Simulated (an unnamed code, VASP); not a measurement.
## BaSi2C2: VASP beside the unnamed code

```xyz
5
Lattice="2.2139 -2.8985 0.0000 2.2139 2.8985 0.0000 0.0000 0.0000 6.9302" Properties=species:S:1:pos:R:3 pbc="T T T"
Ba    0.0000    0.0000    3.4651
Si    2.2139   -0.8652    3.4651
Si    2.2139    0.8652    3.4651
C     3.0567    0.0000    0.0000
C     1.3712    0.0000    0.0000
```

Alike in both runs: task single point; functional PBE; k mesh 6 × 6 × 4; occupations gaussian, width 0.1 eV; no spin polarisation.

|  | VASP | unnamed code |
| --- | --- | --- |
| version | VASP 6.6.1 | unnamed code |
| potentials or method | VASP PAW PBE potentials, release 64 (Ba_sv, Si, C) | scalar-relativistic, plane waves, PAW |
| plane-wave cutoff (eV) | 520 | 420 |
| valence electrons in the cell | 26 | 26 |

```tsv
	VASP	unnamed code	unnamed code less VASP
gap on the k mesh at the Fermi level (eV)	none	none	-
rms of the force components (eV/Å)	3.265	3.466	+0.2011
```

Atom by atom the forces differ by 0.288 eV/Å (rms over components). A gap of «none» marks a metal or a gap that the smearing closes.

Neither program's run includes spin-orbit coupling.

Time and hardware:

|  | VASP | unnamed code |
| --- | --- | --- |
| wall time | not given | 8.5 s |
| run on | 1 core | 1 thread |
| processor | virtual AMD Turin | Arm Neoverse N1 |
| launch command | `mpirun -np 1 vasp_std > vasp.out` | `dft run input.yaml --threads 1 --pin off --max-ram 2560MiB --backend cpu --events-out ev --progress --plain --runs-dir out` |

Each time is that of a single run on a shared host, so it is rough. A run may also have computed things that aren't shown. The unnamed code was a development build. These times show the scale of the cost.
